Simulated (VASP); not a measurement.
TiAl: single point with PBEsol

The system is TiAl.

```
Ti Al
1.0
     2.86726    0.00000    0.00000
    -1.43363    2.48312    0.00000
     0.00000    0.00000    4.67808
Ti Al
1 1
Direct
  0.93025 0.00000 0.00000
  0.33333 0.66667 0.50000
```

This cell differs from its parent crystal: atom 1 (Ti) moved by (-0.200, +0.000) A along x and y.

- Program: VASP 6.6.1
- Task: single point
- Functional: PBEsol
- Potentials or basis: VASP PAW PBE potentials, release 64 (Ti_sv, Al)
- Cutoff: 520 eV
- k mesh: 18 × 18 × 10
- Occupations: gaussian, width 0.15 eV
- Spin: no spin polarisation
- Dipole correction: no
- Further INCAR settings: ALGO = Fast; EDIFF = 1e-07; NBANDS = 14

The pressure is -2.6 GPa and the largest force is 0.394 eV/Å. The band gap on the k mesh is zero (an odd number of electrons rules out a gap without spin polarisation).

Forces on the atoms (eV/Å):
```
Ti   0.382  0.095  0.000
Al  -0.382 -0.095  0.000
```

Stress tensor (GPa, compression positive):
```
-2.71  2.77  0.00
 2.77 -2.36  0.00
 0.00  0.00 -2.77
```

Levels at points of the mesh, in eV from the Fermi level:
| k point | band 5 | band 6 | band 7 | band 8 | band 9 | band 10 | band 11 | band 12 |
| --- | --- | --- | --- | --- | --- | --- | --- | --- |
| (0.00, 0.00, 0.00) | -8.92 | -2.30 | -1.82 | 1.27 | 1.29 | 2.72 | 2.80 | 3.88 |
| (0.50, 0.00, 0.00) | -3.69 | -2.77 | -1.62 | -1.00 | 2.12 | 3.96 | 4.02 | 4.37 |
| (0.00, 0.50, 0.00) | -3.69 | -2.80 | -1.53 | -0.99 | 2.10 | 3.96 | 4.06 | 4.16 |
| (0.50, 0.50, 0.00) | -3.71 | -2.84 | -1.41 | -0.97 | 2.07 | 3.89 | 3.96 | 4.15 |
| (0.00, 0.00, 0.50) | -8.02 | -5.27 | -0.45 | 1.29 | 1.31 | 2.65 | 2.72 | 6.79 |
| (0.50, 0.00, 0.50) | -3.65 | -2.46 | -1.73 | 0.43 | 0.92 | 1.92 | 3.01 | 3.97 |
| (0.00, 0.50, 0.50) | -3.64 | -2.39 | -1.81 | 0.52 | 0.93 | 1.90 | 2.94 | 3.97 |
| (0.50, 0.50, 0.50) | -3.63 | -2.31 | -1.91 | 0.63 | 0.97 | 1.87 | 2.82 | 3.96 |

It took 29 min on 1 thread of Intel Xeon 8259CL, on a shared host, peak memory 0.57 GiB.

Caveat: the cell differs from its parent crystal (atom 1 (Ti) moved by (-0.200, +0.000) A along x and y); the PAW data sets were made with another functional, which shifts forces and pressure a little.
